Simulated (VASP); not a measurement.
# Sr (Pm-3m) in VASP: single point with PBEsol

Aim: the single point of Sr with PBEsol.

All numbers are computed with VASP 6.6.1; they aren't measurements. Logs are shortened: lines on timing, memory, paths and dates and some standing lists are left out, and cuts for length are marked.

## (1) The cell of the first run

It takes space group Pm-3m (No. 221, cubic). The conventional cell has a = 4.840 Å, b = 4.840 Å, c = 4.840 Å, α = 90.00°, β = 90.00°, γ = 90.00°.

## (2) Single point, PBEsol

File INCAR:

```
PREC     = Accurate       # precision mode
ENCUT    = 500            # plane-wave cutoff, eV
EDIFF    = 1E-6           # SCF threshold, eV
ISMEAR   = -1             # smearing method
SIGMA    = 0.2            # smearing width, eV
LREAL    = F              # projectors in reciprocal space
LASPH    = T              # aspherical terms in the spheres
NELM     = 120            # most SCF steps
ALGO     = Normal         # electronic algorithm
ISIF     = 2              # what is computed and relaxed
LWAVE    = F              # write WAVECAR
LCHARG   = F              # write CHGCAR
GGA      = PS             # functional
NBANDS   = 11             # bands
GGA_COMPAT= F
```

File KPOINTS:

```
Automatic mesh
0
Gamma
  5 5 5
```

File POSCAR:

```
Sr
1.0
    4.8395793000      0.0000000000      0.0000000000
    0.0000000000      4.8395793000      0.0000000000
    0.0000000000      0.0000000000      4.8395793000
Sr
1
Direct
    0.0000000000      0.0000000000      0.0000000000
```

Potentials or basis: VASP PAW PBE potentials, release 64 (Sr_sv).

Command:

```console
cat potpaw_PBE.64/Sr_sv/POTCAR > POTCAR
mpirun -np 1 vasp_std > vasp.out
```

OUTCAR:

```text
PREC = Accurate
   ENCUT = 500
   EDIFF = 1E-6
   ISMEAR = -1
   LREAL = F
   LASPH = T
   NELM = 120
   ISIF = 2
   GGA = PS

 ion  position               nearest neighbor table
   1  0.000  0.000  0.000-

  LATTYP: Found a simple cubic cell.
 ALAT       =     4.8395793000

  Lattice vectors:

 A1 = (   4.8395793000,   0.0000000000,   0.0000000000)
 A2 = (   0.0000000000,   4.8395793000,   0.0000000000)
 A3 = (   0.0000000000,   0.0000000000,   4.8395793000)

Analysis of symmetry for initial positions (statically):
=====================================================================
 Subroutine PRICEL returns:
 Original cell was already a primitive cell.

 Routine SETGRP: Setting up the symmetry group for a
 simple cubic supercell.

 Subroutine GETGRP returns: Found 48 space group operations
 (whereof 48 operations were pure point group operations)
 out of a pool of 48 trial point group operations.

The static configuration has the point symmetry O_h .

Analysis of symmetry for dynamics (positions and initial velocities):
=====================================================================
 Subroutine PRICEL returns:
 Original cell was already a primitive cell.

 Routine SETGRP: Setting up the symmetry group for a
 simple cubic supercell.

 Subroutine GETGRP returns: Found 48 space group operations
 (whereof 48 operations were pure point group operations)
 out of a pool of 48 trial point group operations.

The dynamic configuration has the point symmetry O_h .

 Subroutine INISYM returns: Found 48 space group operations
 (whereof 48 operations are pure point group operations),
 and found     1 'primitive' translations

----------------------------------------------------------------------------------------

                                     Primitive cell

  volume of cell :     113.3503

  direct lattice vectors                    reciprocal lattice vectors
     4.839579300  0.000000000  0.000000000     0.206629531  0.000000000  0.000000000
     0.000000000  4.839579300  0.000000000     0.000000000  0.206629531  0.000000000
     0.000000000  0.000000000  4.839579300     0.000000000  0.000000000  0.206629531

  length of vectors
     4.839579300  4.839579300  4.839579300     0.206629531  0.206629531  0.206629531

  position of ions in fractional coordinates (direct lattice)
     0.000000000  0.000000000  0.000000000

  ion indices of the primitive-cell ions
   primitive index   ion index
                 1           1

----------------------------------------------------------------------------------------

 KPOINTS: Automatic mesh

Automatic generation of k-mesh.
 Grid dimensions read from file:
 generate k-points for:    5    5    5

 Generating k-lattice:

  Cartesian coordinates                     Fractional coordinates (reciprocal lattice)
     0.041325906  0.000000000  0.000000000     0.200000000  0.000000000  0.000000000
     0.000000000  0.041325906  0.000000000     0.000000000  0.200000000  0.000000000
     0.000000000  0.000000000  0.041325906     0.000000000  0.000000000  0.200000000

  Length of vectors
     0.041325906  0.041325906  0.041325906

  Shift w.r.t. Gamma in fractional coordinates (k-lattice)
     0.000000000  0.000000000  0.000000000

 Subroutine IBZKPT returns following result:
 ===========================================

 Found     10 irreducible k-points:

 Following reciprocal coordinates:
            Coordinates               Weight
  0.000000  0.000000  0.000000      1.000000
  0.200000  0.000000  0.000000      6.000000
  0.400000  0.000000  0.000000      6.000000
  0.200000  0.200000  0.000000     12.000000
  0.400000  0.200000  0.000000     24.000000
  0.400000  0.400000  0.000000     12.000000
  0.200000  0.200000  0.200000      8.000000
  0.400000  0.200000  0.200000     24.000000
  0.400000  0.400000  0.200000     24.000000
  0.400000  0.400000  0.400000      8.000000
   k-points           NKPTS =     10   k-points in BZ     NKDIM =     10   number of bands    NBANDS=     11
   number of dos      NEDOS =    301   number of ions     NIONS =      1
   total plane-waves  NPLWV =  46656
   dimension x,y,z NGX =    36 NGY =   36 NGZ =   36
   dimension x,y,z NGXF=    72 NGYF=   72 NGZF=   72
   ions per type =               1
   NGX,Y,Z   is equivalent  to a cutoff of  12.37, 12.37, 12.37 a.u.
   NGXF,Y,Z  is equivalent  to a cutoff of  24.73, 24.73, 24.73 a.u.
 SYSTEM =  unknown system
   PREC   = accura    normal or accurate (medium, high low for compatibility)
   ISTART =      0    job   : 0-new  1-cont  2-samecut
   ICHARG =      2    charge: 1-file 2-atom 10-const
   ISPIN  =      1    spin polarized calculation?
   LNONCOLLINEAR =      F non collinear calculations
   LSORBIT =      F    spin-orbit coupling
   LASPH  =      T    aspherical Exc in radial PAW
   ENCUT  =  500.0 eV  36.75 Ry    6.06 a.u.   8.82  8.82  8.82*2*pi/ulx,y,z
   NELM   =    120;   NELMIN=  2; NELMDL= -5     # of ELM steps
   EDIFF  = 0.1E-05   stopping-criterion for ELM
   LREAL  =      F    real-space projection
   EDIFFG = 0.1E-04   stopping-criterion for IOM
   NSW    =      0    number of steps for IOM
   IBRION =     -1    ionic relax: 0-MD 1-quasi-New 2-CG
   NFREE  =      0    steps in history (QN), initial steepest desc. (CG)
   ISIF   =      2    stress and relaxation
   ISYM   =      2    0-nonsym 1-usesym 2-fastsym
   POTIM  = 0.5000    time-step for ionic-motion
   TEBEG  =    0.0;   TEEND  =   0.0 temperature during run
   PSTRESS=    0.0 pullay stress
   NELECT =      10.0000    total number of electrons
   NUPDOWN=      -1.0000    fix difference up-down
   EMIN   =  10.00;   EMAX   =-10.00  energy-range for DOS
   EFERMI =   0.00;   METHOD = LEGACY
   ISMEAR =    -1;   SIGMA  =   0.20  broadening in eV -4-tet -1-fermi 0-gaus
   EFERMI_NEDOS =   21; number of points for ismear=-14 and -15
   IALGO  =     38    algorithm
   IMIX   =      4    mixing-type and parameters
     AMIX     =   0.40;   BMIX     =  1.00
     AMIX_MAG =   1.60;   BMIX_MAG =  1.00
  volume/ion in A,a.u.               =     113.35       764.93
  Fermi-wavevector in a.u.,A,eV,Ry     =   0.728787  1.377208  7.226467  0.531130
  Thomas-Fermi vector in A             =   1.820347
   LORBIT       =      0    0 simple, 1 ext, 2 COOP (PROOUT), +10 PAW based schemes
   GGA     = PS    functional components
   LHFCALC =     F    Hartree Fock is set to
   AEXX    =    0.0000 exact exchange contribution
   IVDW    =     0    specifies the selected vdW correction
   LEPSILON=     F    determine dielectric tensor
   LRPA    =     F    only Hartree local field effects (RPA)
 non-spin polarized calculation
  energy-cutoff  :      500.00
  volume of cell :      113.35
 maximum number of plane-waves:      2899
 NGX is ok and might be reduce to    36
   NGX = 17   NGY = 17   NGZ = 17

 number of electron      10.0000000 magnetization

 Free energy of the ion-electron system (eV)
  ---------------------------------------------------
  ext. energy  EPLUGINS =         0.00000000
  ---------------------------------------------------
  free energy    TOTEN  =        -1.03527636 eV

  energy without entropy =       -0.81982538  energy(sigma->0) =       -0.92755087

 E-fermi :  -0.4716     XC(G=0):  -5.4660

 val. band max:       -0.6252498739   @ k =   0.4000   0.4000   0.2000
 cond. band min:      -0.4197151483   @ k =   0.4000   0.0000   0.0000
 fundamental gap:      0.2055347256
 Fermi energy:        -0.4715623874

 k-point     1 :       0.0000    0.0000    0.0000
  band No.  band energies     occupation
      1     -38.2056      2.00000
      2     -20.1289      2.00000
      3     -20.1289      2.00000
      4     -20.1289      2.00000
      5      -2.9488      1.99999
      6       0.3568      0.03129
      7       0.3568      0.03129
      8       2.4186      0.00000
      9       2.4186      0.00000
     10       2.4186      0.00000
     11       3.8964      0.00000

 k-point     2 :       0.2000    0.0000    0.0000
  band No.  band energies     occupation
      1     -38.2054      2.00000
      2     -20.1369      2.00000
      3     -20.1283      2.00000
      4     -20.1283      2.00000
      5      -2.6677      1.99997
      6       0.2735      0.04708
      7       0.4430      0.02045
      8       2.0555      0.00001
      9       2.0555      0.00001
     10       2.4442      0.00000
     11       2.9138      0.00000

 k-point     3 :       0.4000    0.0000    0.0000
  band No.  band energies     occupation
      1     -38.2050      2.00000
      2     -20.1498      2.00000
      3     -20.1273      2.00000
      4     -20.1273      2.00000
      5      -1.9526      1.99878
      6      -0.4197      0.87110
      7       0.5985      0.00945
      8       1.6774      0.00004
      9       1.6774      0.00004
     10       2.4868      0.00000
     11       2.6821      0.00000

 k-point     4 :       0.2000    0.2000    0.0000
  band No.  band energies     occupation
      1     -38.2052      2.00000
      2     -20.1363      2.00000
      3     -20.1361      2.00000
      4     -20.1277      2.00000
      5      -2.3851      1.99986
      6       0.4024      0.02499
      7       0.4032      0.02490
      8       1.5502      0.00008
      9       2.0350      0.00001
     10       2.1853      0.00000
     11       3.3323      0.00000
[... 43 lines left out ...]
 k-point     8 :       0.4000    0.2000    0.2000
  band No.  band energies     occupation
      1     -38.2046      2.00000
      2     -20.1484      2.00000
      3     -20.1347      2.00000
      4     -20.1345      2.00000
      5      -1.3640      1.97719
      6      -0.1114      0.28353
      7       0.7571      0.00429
      8       1.2276      0.00041
      9       1.5231      0.00009
     10       1.8105      0.00002
     11       2.9446      0.00000

 k-point     9 :       0.4000    0.4000    0.2000
  band No.  band energies     occupation
      1     -38.2042      2.00000
      2     -20.1473      2.00000
      3     -20.1472      2.00000
      4     -20.1335      2.00000
      5      -0.6252      1.36637
      6       0.1417      0.08905
      7       0.5191      0.01402
      8       0.9344      0.00177
      9       1.5474      0.00008
     10       1.7165      0.00004
     11       3.1139      0.00000

 k-point    10 :       0.4000    0.4000    0.4000
  band No.  band energies     occupation
      1     -38.2038      2.00000
      2     -20.1462      2.00000
      3     -20.1461      2.00000
      4     -20.1461      2.00000
      5      -0.0129      0.18338
      6       0.4797      0.01705
      7       0.4797      0.01705
      8       1.0404      0.00104
      9       1.5817      0.00007
     10       1.5817      0.00007
     11       3.3070      0.00000

------------------------ aborting loop because EDIFF is reached ----------------------------------------

  FORCE on cell =-STRESS in cart. coord.  units (eV):
  Direction    XX          YY          ZZ          XY          YZ          ZX
  --------------------------------------------------------------------------------------
  -------------------------------------------------------------------------------------
  Total       -1.1301355     -1.1301355     -1.1301355     -0.0000000     -0.0000000      0.0000000
  in kB      -15.9741693    -15.9741693    -15.9741693     -0.0000000     -0.0000000      0.0000000
  external PRESSURE =     -15.9741693 kB  Pullay stress =       0.0000000 kB

 VOLUME and BASIS-vectors are now :
 -----------------------------------------------------------------------------
  energy-cutoff  :      500.00
  volume of cell :      113.35
      direct lattice vectors                 reciprocal lattice vectors
     4.839579300  0.000000000  0.000000000     0.206629531  0.000000000  0.000000000
     0.000000000  4.839579300  0.000000000     0.000000000  0.206629531  0.000000000
     0.000000000  0.000000000  4.839579300     0.000000000  0.000000000  0.206629531

 POSITION                                       TOTAL-FORCE (eV/Angst)
 -----------------------------------------------------------------------------------
      0.00000      0.00000      0.00000         0.000000      0.000000      0.000000
 -----------------------------------------------------------------------------------
    total drift:                                0.000000      0.000000     -0.000000

  FREE ENERGIE OF THE ION-ELECTRON SYSTEM (eV)
  ---------------------------------------------------
  free  energy   TOTEN  =        -1.0352763603 eV

  energy  without entropy=       -0.8198253768  energy(sigma->0) =       -0.92755087
```

It took 14 s on 1 thread of Intel Xeon Platinum 8488C (Sapphire Rapids), shared host; peak memory 0.2 GiB.

Results:

```
Free energy            : -1.0353 eV
Pressure               : -1.6 GPa
Band gap on the k mesh : zero (band 5 reaches -0.01 eV, above the bottom of band 6 at -0.42 eV)
```

Levels at points of the mesh, in eV from the Fermi level:
```csv
k point,band 1,band 2,band 3,band 4,band 5,band 6,band 7,band 8,band 9,band 10
"(0.00, 0.00, 0.00)",-37.73,-19.66,-19.66,-19.66,-2.48,0.83,0.83,2.89,2.89,2.89
```

Caveat: the PAW data sets were made with another functional, which shifts forces and pressure a little.
